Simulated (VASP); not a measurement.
# Ca (Im-3m) in VASP: further runs

Aim: see how the results for Ca move with the level of theory and the settings. Levels: PBEsol, r2SCAN. Tasks: single point.

Program: VASP 6.6.1. These are calculated values, not measurements. Logs are shortened: lines on timing, memory, paths and dates and some standing lists are left out, and cuts for length are marked.

## (1) The cell of the first run

Symmetry: Im-3m, No. 229, cubic system. Conventional cell: a = 4.480 Å, b = 4.480 Å, c = 4.480 Å, α = 90.00°, β = 90.00°, γ = 90.00°. Ca (site symmetry m-3m) has 14 Ca at 3.88 to 4.48 Å within 5.1 Å.

This isn't the form of Ca at room conditions, which is fcc.

## (2) Single point, PBEsol

INCAR reads:

```
SYSTEM = Ca
  PREC = Accurate
  ENCUT = 500
  EDIFF = 1E-6
  ISMEAR = -1
  SIGMA = 0.05
  LREAL = .FALSE.
  LASPH = .TRUE.
  NELM = 120
  ALGO = Normal
  ISIF = 2
  LWAVE = .FALSE.
  LCHARG = .FALSE.
  GGA = PS
  NBANDS = 11
  GGA_COMPAT = .FALSE.
```

KPOINTS reads:

```
regular mesh
0
G
  10 10 10
  0 0 0
```

POSCAR reads:

```
Ca
1.0
   -2.2400000000      2.2400000000      2.2400000000
    2.2400000000     -2.2400000000      2.2400000000
    2.2400000000      2.2400000000     -2.2400000000
Ca
1
Direct
    0.0000000000      0.0000000000      0.0000000000
```

Potentials or basis: VASP PAW PBE potentials, release 64 (Ca_sv).

Launch:

```bash
cat potpaw_PBE.64/Ca_sv/POTCAR > POTCAR
mpirun -np 1 vasp_std > vasp.out
```

OUTCAR:

```text
SYSTEM = Ca
   PREC = Accurate
   ENCUT = 500
   EDIFF = 1E-6
   ISMEAR = -1
   LREAL = .FALSE.
   LASPH = .TRUE.
   NELM = 120
   ISIF = 2
   GGA = PS

 ion  position               nearest neighbor table
   1  0.000  0.000  0.000-

  LATTYP: Found a body centered cubic cell.
 ALAT       =     4.4800000000

  Lattice vectors:

 A1 = (  -2.2400000000,   2.2400000000,   2.2400000000)
 A2 = (   2.2400000000,  -2.2400000000,   2.2400000000)
 A3 = (   2.2400000000,   2.2400000000,  -2.2400000000)

Analysis of symmetry for initial positions (statically):
=====================================================================
 Subroutine PRICEL returns:
 Original cell was already a primitive cell.

 Routine SETGRP: Setting up the symmetry group for a
 body centered cubic supercell.

 Subroutine GETGRP returns: Found 48 space group operations
 (whereof 48 operations were pure point group operations)
 out of a pool of 48 trial point group operations.

The static configuration has the point symmetry O_h .

Analysis of symmetry for dynamics (positions and initial velocities):
=====================================================================
 Subroutine PRICEL returns:
 Original cell was already a primitive cell.

 Routine SETGRP: Setting up the symmetry group for a
 body centered cubic supercell.

 Subroutine GETGRP returns: Found 48 space group operations
 (whereof 48 operations were pure point group operations)
 out of a pool of 48 trial point group operations.

The dynamic configuration has the point symmetry O_h .

 Subroutine INISYM returns: Found 48 space group operations
 (whereof 48 operations are pure point group operations),
 and found     1 'primitive' translations

----------------------------------------------------------------------------------------

                                     Primitive cell

  volume of cell :      44.9577

  direct lattice vectors                    reciprocal lattice vectors
    -2.240000000  2.240000000  2.240000000     0.000000000  0.223214286  0.223214286
     2.240000000 -2.240000000  2.240000000     0.223214286  0.000000000  0.223214286
     2.240000000  2.240000000 -2.240000000     0.223214286  0.223214286  0.000000000

  length of vectors
     3.879793809  3.879793809  3.879793809     0.315672670  0.315672670  0.315672670

  position of ions in fractional coordinates (direct lattice)
     0.000000000  0.000000000  0.000000000

  ion indices of the primitive-cell ions
   primitive index   ion index
                 1           1

----------------------------------------------------------------------------------------

 KPOINTS: regular mesh

Automatic generation of k-mesh.
 Grid dimensions read from file:
 generate k-points for:   10   10   10

 Generating k-lattice:

  Cartesian coordinates                     Fractional coordinates (reciprocal lattice)
     0.000000000  0.022321429  0.022321429     0.100000000  0.000000000  0.000000000
     0.022321429  0.000000000  0.022321429     0.000000000  0.100000000  0.000000000
     0.022321429  0.022321429  0.000000000     0.000000000  0.000000000  0.100000000

  Length of vectors
     0.031567267  0.031567267  0.031567267

  Shift w.r.t. Gamma in fractional coordinates (k-lattice)
     0.000000000  0.000000000  0.000000000

 Subroutine IBZKPT returns following result:
 ===========================================

 Found     47 irreducible k-points:

 Following reciprocal coordinates:
            Coordinates               Weight
  0.000000  0.000000  0.000000      1.000000
  0.100000  0.000000  0.000000     12.000000
  0.200000  0.000000  0.000000     12.000000
  0.300000  0.000000  0.000000     12.000000
  0.400000  0.000000  0.000000     12.000000
  0.500000  0.000000  0.000000      6.000000
[... 16 lines left out ...]
  0.300000  0.300000  0.100000      8.000000
 -0.300000  0.300000  0.100000     24.000000
 [... further k-points ...]
   k-points           NKPTS =     47   k-points in BZ     NKDIM =     47   number of bands    NBANDS=     11
   number of dos      NEDOS =    301   number of ions     NIONS =      1
   total plane-waves  NPLWV =  21952
   dimension x,y,z NGX =    28 NGY =   28 NGZ =   28
   dimension x,y,z NGXF=    56 NGYF=   56 NGZF=   56
   ions per type =               1
   NGX,Y,Z   is equivalent  to a cutoff of  12.00, 12.00, 12.00 a.u.
   NGXF,Y,Z  is equivalent  to a cutoff of  24.00, 24.00, 24.00 a.u.
 SYSTEM =  Ca
   PREC   = accura    normal or accurate (medium, high low for compatibility)
   ISTART =      0    job   : 0-new  1-cont  2-samecut
   ICHARG =      2    charge: 1-file 2-atom 10-const
   ISPIN  =      1    spin polarized calculation?
   LNONCOLLINEAR =      F non collinear calculations
   LSORBIT =      F    spin-orbit coupling
   LASPH  =      T    aspherical Exc in radial PAW
   ENCUT  =  500.0 eV  36.75 Ry    6.06 a.u.   7.07  7.07  7.07*2*pi/ulx,y,z
   NELM   =    120;   NELMIN=  2; NELMDL= -5     # of ELM steps
   EDIFF  = 0.1E-05   stopping-criterion for ELM
   LREAL  =      F    real-space projection
   EDIFFG = 0.1E-04   stopping-criterion for IOM
   NSW    =      0    number of steps for IOM
   IBRION =     -1    ionic relax: 0-MD 1-quasi-New 2-CG
   NFREE  =      0    steps in history (QN), initial steepest desc. (CG)
   ISIF   =      2    stress and relaxation
   ISYM   =      2    0-nonsym 1-usesym 2-fastsym
   POTIM  = 0.5000    time-step for ionic-motion
   TEBEG  =    0.0;   TEEND  =   0.0 temperature during run
   PSTRESS=    0.0 pullay stress
   NELECT =      10.0000    total number of electrons
   NUPDOWN=      -1.0000    fix difference up-down
   EMIN   =  10.00;   EMAX   =-10.00  energy-range for DOS
   EFERMI =   0.00;   METHOD = LEGACY
   ISMEAR =    -1;   SIGMA  =   0.05  broadening in eV -4-tet -1-fermi 0-gaus
   EFERMI_NEDOS =   21; number of points for ismear=-14 and -15
   IALGO  =     38    algorithm
   IMIX   =      4    mixing-type and parameters
     AMIX     =   0.40;   BMIX     =  1.00
     AMIX_MAG =   1.60;   BMIX_MAG =  1.00
  volume/ion in A,a.u.               =      44.96       303.39
  Fermi-wavevector in a.u.,A,eV,Ry     =   0.991913  1.874443 13.386649  0.983891
  Thomas-Fermi vector in A             =   2.123688
   LORBIT       =      0    0 simple, 1 ext, 2 COOP (PROOUT), +10 PAW based schemes
   GGA     = PS    functional components
   LHFCALC =     F    Hartree Fock is set to
   AEXX    =    0.0000 exact exchange contribution
   IVDW    =     0    specifies the selected vdW correction
   LEPSILON=     F    determine dielectric tensor
   LRPA    =     F    only Hartree local field effects (RPA)
 non-spin polarized calculation
  energy-cutoff  :      500.00
  volume of cell :       44.96
 maximum number of plane-waves:      1157
   NGX = 15   NGY = 15   NGZ = 15

 number of electron      10.0000000 magnetization

 number of electron       9.9999997 magnetization

 Free energy of the ion-electron system (eV)
  ---------------------------------------------------
  ext. energy  EPLUGINS =         0.00000000
  ---------------------------------------------------
  free energy    TOTEN  =        -2.10291506 eV

  energy without entropy =       -2.08966385  energy(sigma->0) =       -2.09628946

 E-fermi :   1.7050     XC(G=0):  -7.6128

 val. band max:        1.6870408086   @ k =   0.4000   0.2000  -0.0000
 cond. band min:       1.7137552575   @ k =   0.5000   0.5000   0.3000
 fundamental gap:      0.0267144489
 Fermi energy:         1.7050123555

 k-point     1 :       0.0000    0.0000    0.0000
  band No.  band energies     occupation
      1     -40.3499      2.00000
      2     -21.3461      2.00000
      3     -21.3461      2.00000
      4     -21.3461      2.00000
      5      -2.2650      2.00000
      6       3.8840      0.00000
      7       3.8840      0.00000
      8       3.8840      0.00000
      9       4.8826      0.00000
     10       4.8826      0.00000
     11      11.5956      0.00000

 k-point     2 :       0.1000    0.0000    0.0000
  band No.  band energies     occupation
      1     -40.3489      2.00000
      2     -21.3570      2.00000
      3     -21.3498      2.00000
      4     -21.3461      2.00000
      5      -2.0935      2.00000
      6       3.7822      0.00000
      7       3.8131      0.00000
      8       4.0106      0.00000
      9       4.7721      0.00000
     10       4.8863      0.00000
     11      11.2871      0.00000

 k-point     3 :       0.2000    0.0000    0.0000
  band No.  band energies     occupation
      1     -40.3461      2.00000
      2     -21.3855      2.00000
      3     -21.3594      2.00000
      4     -21.3460      2.00000
      5      -1.5947      2.00000
      6       3.4728      0.00000
      7       3.5360      0.00000
      8       4.3761      0.00000
      9       4.6832      0.00000
     10       4.9128      0.00000
     11       9.9231      0.00000

 k-point     4 :       0.3000    0.0000    0.0000
  band No.  band energies     occupation
      1     -40.3426      2.00000
      2     -21.4204      2.00000
      3     -21.3714      2.00000
      4     -21.3458      2.00000
      5      -0.8204      2.00000
      6       2.8794      0.00000
      7       3.2641      0.00000
      8       4.7482      0.00000
      9       4.9280      0.00000
     10       4.9835      0.00000
     11       8.2779      0.00000

 k-point     5 :       0.4000    0.0000    0.0000
  band No.  band energies     occupation
      1     -40.3398      2.00000
      2     -21.4483      2.00000
      3     -21.3810      2.00000
      4     -21.3458      2.00000
      5       0.1195      2.00000
      6       2.1866      0.00013
      7       3.0646      0.00000
      8       4.7918      0.00000
      9       5.0802      0.00000
     10       5.5276      0.00000
     11       7.0883      0.00000
[... 211 lines left out ...]
 k-point    21 :       0.3000    0.2000    0.1000
  band No.  band energies     occupation
      1     -40.3383      2.00000
      2     -21.4352      2.00000
      3     -21.3963      2.00000
      4     -21.3657      2.00000
      5       1.2069      1.99991
      6       1.9914      0.00648
      7       2.4797      0.00000
      8       4.9964      0.00000
      9       5.1302      0.00000
     10       5.9094      0.00000
     11       6.3232      0.00000

 k-point    22 :      -0.2000    0.2000    0.1000
  band No.  band energies     occupation
      1     -40.3451      2.00000
      2     -21.3854      2.00000
      3     -21.3633      2.00000
      4     -21.3550      2.00000
      5      -1.4321      2.00000
      6       3.5218      0.00000
      7       3.6112      0.00000
      8       4.2746      0.00000
      9       4.3493      0.00000
     10       5.0906      0.00000
     11       9.9683      0.00000

 k-point    23 :       0.3000    0.3000    0.1000
  band No.  band energies     occupation
      1     -40.3379      2.00000
      2     -21.4168      2.00000
      3     -21.4168      2.00000
      4     -21.3693      2.00000
      5       1.8932      0.04535
      6       1.8932      0.04535
      7       2.0596      0.00166
      8       5.1056      0.00000
      9       5.1056      0.00000
     10       5.4461      0.00000
     11       6.9032      0.00000

 k-point    24 :      -0.3000    0.3000    0.1000
  band No.  band energies     occupation
      1     -40.3417      2.00000
      2     -21.4188      2.00000
      3     -21.3754      2.00000
      4     -21.3545      2.00000
      5      -0.6684      2.00000
      6       2.9104      0.00000
      7       3.3628      0.00000
      8       4.3786      0.00000
      9       4.8948      0.00000
     10       5.1101      0.00000
     11       8.3067      0.00000

 [... further k-points ...]

------------------------ aborting loop because EDIFF is reached ----------------------------------------

  FORCE on cell =-STRESS in cart. coord.  units (eV):
  Direction    XX          YY          ZZ          XY          YZ          ZX
  --------------------------------------------------------------------------------------
  -------------------------------------------------------------------------------------
  Total       -0.4317695     -0.4317695     -0.4317695      0.0000000     -0.0000000      0.0000000
  in kB      -15.3871627    -15.3871627    -15.3871627      0.0000000     -0.0000000      0.0000000
  external PRESSURE =     -15.3871627 kB  Pullay stress =       0.0000000 kB

 VOLUME and BASIS-vectors are now :
 -----------------------------------------------------------------------------
  energy-cutoff  :      500.00
  volume of cell :       44.96
      direct lattice vectors                 reciprocal lattice vectors
    -2.240000000  2.240000000  2.240000000     0.000000000  0.223214286  0.223214286
     2.240000000 -2.240000000  2.240000000     0.223214286  0.000000000  0.223214286
     2.240000000  2.240000000 -2.240000000     0.223214286  0.223214286  0.000000000

 POSITION                                       TOTAL-FORCE (eV/Angst)
 -----------------------------------------------------------------------------------
      0.00000      0.00000      0.00000        -0.000000      0.000000      0.000000
 -----------------------------------------------------------------------------------
    total drift:                                0.000000      0.000000      0.000000

  FREE ENERGIE OF THE ION-ELECTRON SYSTEM (eV)
  ---------------------------------------------------
  free  energy   TOTEN  =        -2.1029150634 eV

  energy  without entropy=       -2.0896638468  energy(sigma->0) =       -2.09628946
```

Wall time 12 s (1 thread of AMD EPYC 7R13 (Zen 3), shared host); peak memory 0.13 GiB.

Results:

| Property | Result |
| --- | --- |
| Free energy | -2.1029 eV |
| Pressure | -1.5 GPa |
| Band gap on the k mesh | zero (bands 5 and 6 overlap by 0.27 eV) |

Levels at points of the mesh, in eV from the Fermi level:
| k point | band 2 | band 3 | band 4 | band 5 | band 6 | band 7 | band 8 | band 9 |
| --- | --- | --- | --- | --- | --- | --- | --- | --- |
| (0.00, 0.00, 0.00) | -23.05 | -23.05 | -23.05 | -3.97 | 2.18 | 2.18 | 2.18 | 3.18 |
| (0.50, 0.00, 0.00) | -23.16 | -23.09 | -23.05 | -0.89 | -0.08 | 1.29 | 3.07 | 3.42 |
| (0.50, 0.50, 0.50) | -23.13 | -23.13 | -23.13 | 0.10 | 0.10 | 3.65 | 3.65 | 3.65 |

Caveat: the PAW data sets were made with another functional, which shifts forces and pressure a little.

## (3) Single point, r2SCAN

POSCAR is that of step 2.

INCAR.step1 reads:

```
SYSTEM = Ca
PREC = Accurate
ENCUT = 550
ISMEAR = -1
SIGMA = 0.05
LREAL = .False.
LASPH = .True.
NELM = 120
NBANDS = 11
GGA = PE
ALGO = Normal
EDIFF = 1E-5
LWAVE = .True.
LCHARG = .False.
GGA_COMPAT = .False.
```

INCAR.step2 reads:

```
SYSTEM = Ca
PREC = Accurate
ENCUT = 550
EDIFF = 1E-6
ISMEAR = -1
SIGMA = 0.05
LREAL = .False.
LASPH = .True.
NELM = 120
ALGO = Normal
ISIF = 2
LWAVE = .False.
LCHARG = .False.
METAGGA = R2SCAN
LMIXTAU = .True.
NBANDS = 11
ISTART = 1
GGA_COMPAT = .False.
```

KPOINTS reads:

```
Automatic mesh
0
Gamma
  10 10 10
  0 0 0
```

Potentials or basis: VASP PAW PBE potentials, release 64 (Ca_sv).

Launch:

```bash
cat potpaw_PBE.64/Ca_sv/POTCAR > POTCAR
cp INCAR.step1 INCAR
mpirun -np 1 vasp_std > vasp.out
cp INCAR.step2 INCAR
mpirun -np 1 vasp_std > vasp.out
```

Wall time 63 s (1 thread of AMD EPYC 7R13 (Zen 3), shared host); peak memory 0.15 GiB.

Results (log left out):

```
Free energy            : -7.0229 eV
Pressure               : -0.6 GPa
Band gap on the k mesh : zero (bands 5 and 6 overlap by 0.40 eV)
```

Levels at points of the mesh, in eV from the Fermi level:
| k point | band 3 | band 4 | band 5 | band 6 | band 7 | band 8 |
| --- | --- | --- | --- | --- | --- | --- |
| (0.00, 0.00, 0.00) | -24.03 | -24.03 | -4.22 | 2.56 | 2.56 | 2.56 |
| (0.50, 0.00, 0.00) | -24.07 | -24.03 | -0.84 | -0.19 | 1.58 | 3.50 |
| (0.50, 0.50, 0.50) | -24.12 | -24.12 | 0.20 | 0.20 | 3.92 | 3.92 |

Caveat: the PAW data sets were made with another functional, which shifts forces and pressure a little.

(Continued in part 2 of 2.)

The gap in the log of VASP goes by the Fermi energy; the results here count the filled bands.